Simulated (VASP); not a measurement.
# TaMoSeS3 (an interface model): single point with PBEsol+D3(BJ)

System: TaMoSeS3 (an interface model).

```xyz
6
Lattice="3.1756 0.0000 0.0000 -1.5878 2.7502 0.0000 0.0000 0.0000 24.5200" Properties=species:S:1:pos:R:3 pbc="T T T"
S     1.5878    0.9167    7.7743
S     1.5878    0.9167   10.9631
S     0.0000    0.0000   13.5027
Ta    0.0000    1.8334    9.3794
Mo    0.0000    1.8334   15.0218
Se    0.0000    0.0000   16.7287
```

| Property | Result |
| --- | --- |
| Program | VASP 6.6.1 |
| Task | single point |
| Functional | PBEsol |
| Dispersion | D3(BJ) |
| Potentials or basis | VASP PAW PBE potentials, release 64 (S, Ta_pv, Mo_sv, Se) |
| Cutoff | 400 eV |
| k mesh | 12 × 12 × 1 |
| Occupations | gaussian, width 0.04 eV |
| Spin | no spin polarisation |
| Dipole correction | yes |
| Further INCAR settings | ALGO = Normal; EDIFF = 1e-06; NBANDS = 34; NELMDL = -8 |

The largest force is 0.049 eV/Å. The band gap on the k mesh is zero (an odd number of electrons rules out a gap without spin polarisation) and the dispersion energy per atom is -0.346 eV.

Forces on the atoms (eV/Å):
```
S    0.000  0.000 -0.023
S    0.000  0.000  0.023
S    0.000  0.000 -0.001
Ta   0.000  0.000 -0.009
Mo   0.000  0.000 -0.038
Se   0.000  0.000  0.049
```

Levels at points of the mesh, in eV from the Fermi level:
```
           k point  band 21  band 22  band 23  band 24  band 25  band 26  band 27  band 28
(0.00, 0.00, 0.00)    -1.66    -0.87    -0.87    -0.31     1.23     2.40     2.40     2.84
(0.50, 0.00, 0.00)    -1.80    -1.22    -1.08    -0.81    -0.30     1.79     2.20     3.15
```

Wall time 7.9 min on 1 thread of Intel Xeon 8259CL (shared host), peak memory 0.37 GiB.

Caveat: the PAW data sets were made with another functional, which shifts forces and pressure a little; spin-orbit coupling is left out, which moves the levels of the heavy elements; an odd number of electrons without spin polarisation forces a metal; a magnetic or distorted state may lie lower.
